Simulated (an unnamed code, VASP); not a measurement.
## One calculation of K2AlH2OF5, two programs

```
CELL_PARAMETERS angstrom
4.71222 -4.05301 0.00000
4.71222 4.05301 0.00000
0.00000 0.00000 7.60904
ATOMIC_POSITIONS crystal
K 0.50283 0.07615 0.25000
K 0.49717 0.92385 0.75000
K 0.92385 0.49717 0.25000
K 0.07615 0.50283 0.75000
Al 0.00000 0.00000 0.50000
Al 0.00000 0.00000 0.00000
H 0.39202 0.60798 0.14808
H 0.60798 0.39202 0.64807
H 0.60798 0.39202 0.85193
H 0.39202 0.60798 0.35192
O 0.46713 0.53287 0.25000
O 0.53287 0.46713 0.75000
F 0.00556 0.99444 0.75000
F 0.99444 0.00556 0.25000
F 0.80900 0.80900 0.00000
F 0.19100 0.19100 0.50000
F 0.19100 0.19100 0.00000
F 0.80900 0.80900 0.50000
F 0.22413 0.77587 0.00229
F 0.77587 0.22413 0.50229
F 0.77587 0.22413 0.99771
F 0.22413 0.77587 0.49771
```

Alike in both runs: task electric field gradients; functional r2SCAN; k mesh 4 × 4 × 3; occupations fermi-dirac, width 0.02 eV; no spin polarisation.

|  | VASP | unnamed code |
| --- | --- | --- |
| version | VASP 6.6.1 | unnamed code |
| potentials or method | VASP PAW PBE potentials, release 64 (K_sv, Al, H, O, F) | plane-wave PAW, scalar-relativistic |
| plane-wave cutoff (eV) | 520 | 500 |
| valence electrons in the cell | 128 | 128 |

```csv
,VASP,unnamed code,unnamed code less VASP
gap on the k mesh at the Fermi level (eV),6.75,6.78,+0.025
pressure (GPa),-3.4,-3.3,+0.15
"traceless stress, the component that is largest in VASP (GPa)",0.46,0.42,-0.036
rms of the force components (eV/Å),0.171,0.207,+0.0365
size of Vzz on the site where it differs most (V/Å²),133.5,136.4,+2.92
```

VASP's potentials were made for PBE, not for r2SCAN. Atom by atom the forces differ by 0.043 eV/Å (rms over components).

Cost of the runs:

- unnamed code: 51 s of wall time on 1 thread of an Intel Xeon Platinum 8375C (Ice Lake), started by `dft run input.yaml --threads 1 --pin off --max-ram 2560MiB --backend cpu --events-out ev --progress --plain --runs-dir out`.

Each time is that of a single run on a shared host, so it is rough. A run may also have computed things that aren't shown. The unnamed code was a development build. These times show the scale of the cost.
